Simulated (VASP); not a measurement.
A run of VASP 6.6.1:

File INCAR:

```
ALGO     = Normal         # electronic algorithm
EDIFF    = 1E-6           # SCF threshold, eV
ENCUT    = 520            # plane-wave cutoff, eV
GGA      = PE             # functional
ISIF     = 2              # what is computed and relaxed
ISMEAR   = 0              # smearing method
LASPH    = T              # aspherical terms in the spheres
LCHARG   = F              # write CHGCAR
LREAL    = F              # projectors in reciprocal space
LWAVE    = F              # write WAVECAR
NBANDS   = 14             # bands
NELM     = 60             # most SCF steps
PREC     = Accurate       # precision mode
SIGMA    = 0.1            # smearing width, eV
```

Contents of KPOINTS:

```
k-points
0
Gamma
  6 6 6
```

POSCAR

```
P
1.0
    1.3545282993      0.7820372782      6.8815523106
   -1.3545282993      0.7820372782      6.8815523106
    0.0000000000     -1.5640745565      6.8815523106
P
3
Direct
    0.0000000000      0.0000000000      0.0000000000
    0.2188634943      0.2188634943      0.2188634943
    0.7811365057      0.7811365057      0.7811365057
```

Potentials or basis: VASP PAW PBE potentials, release 64 (P).

Run with:

```bash
$ cat potpaw_PBE.64/P/POTCAR > POTCAR
$ mpirun -np 1 vasp_std > vasp.out
```

Hardware: 1 thread of Intel(R) Xeon(R) 6975P-C (Granite Rapids), with other jobs on the host.

Question: How long does it take, and how much memory?

Answer: Run time: 51 s on 1 thread of Intel(R) Xeon(R) 6975P-C (Granite Rapids) (shared host), peak memory 0.34 GiB. Counts: scf iterations 12, k points 32.
